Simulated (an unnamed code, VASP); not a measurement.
# Two plane-wave programs on Ge

INCAR

```
PREC = Accurate
ENCUT = 520
EDIFF = 1E-7
ISMEAR = 0
SIGMA = 0.15
LREAL = False
LASPH = True
NELM = 60
ALGO = Normal
ISIF = 2
LWAVE = False
LCHARG = False
NBANDS = 21
```

The input KPOINTS:

```
Automatic mesh
0
Gamma
  14 14 14
```

POSCAR

```
Ge
1.0
    0.0000000000      2.8107124513      2.8107124513
    2.8107124513      0.0000000000      2.8107124513
    2.8107124513      2.8107124513      0.0000000000
Ge
2
Direct
    0.5029174098      0.4970825902      0.4970825902
    0.7470825902      0.7529174098      0.7529174098
```

Input for the unnamed code:

```yaml
crystal:
  lattice:
    - [0.0, 2.8107124513, 2.8107124513]
    - [2.8107124513, 0.0, 2.8107124513]
    - [2.8107124513, 2.8107124513, 0.0]
  atoms:
    - { symbol: Ge, position: [0.5029174098, 0.4970825902, 0.4970825902] }
    - { symbol: Ge, position: [0.7470825902, 0.7529174098, 0.7529174098] }
basis:
  ecutwfc: 420
kpoints:
  mp_grid: { grid: [14, 14, 14] }
hamiltonian:
  xc: lda
  pseudopotentials: { kind: paw, paw: { folder: soft_1 } }
scf:
  occupations: { method: gaussian, width: 0.15 }
output:
  forces: true
  stress: true
  eigenvalues: true
```

Change from the starting cell: mode 4 frozen in at -0.016 Å and mode 5 at +0.000 Å (largest displacements).

Alike in both runs: task single point; functional LDA; k mesh 14 × 14 × 14; occupations gaussian, width 0.15 eV; no spin polarisation.

|  | VASP | unnamed code |
| --- | --- | --- |
| version | VASP 6.6.1 | unnamed code |
| potentials or method | VASP PAW LDA potentials, release 64 (Ge_d), cutoff 520 eV | scalar-relativistic, plane waves, PAW |
| valence electrons in the cell | 28 | 28 |

|  | VASP | unnamed code | unnamed code less VASP |
| --- | --- | --- | --- |
| pressure (GPa) | 0.3 | 0.1 | -0.23 |
| traceless stress, the component that is largest in VASP (GPa) | -1.05 | -1.03 | +0.012 |
| rms of the force components (eV/Å) | 0.214 | 0.212 | -0.0029 |

LDA's correlation is that of Perdew and Zunger in VASP and of Perdew and Wang (1992) in the unnamed code. Atom by atom the forces differ by 0.003 eV/Å (rms over components).

Run times:

|  | unnamed code | VASP |
| --- | --- | --- |
| wall time | 5.1 s | not given |
| run on | 1 thread | 1 core |
| processor | AMD EPYC 9R45 (Zen 5) | AMD EPYC 7R13 (Zen 3) |
| launch command | `dft run input.yaml --threads 1 --pin off --max-ram 2048MiB --backend cpu --events-out ev --progress --plain --runs-dir out` | `mpirun -np 1 vasp_std > vasp.out` |

Each run was timed once on a shared host, so it is rough. A run may also have computed things that aren't shown. The unnamed code was a development build.
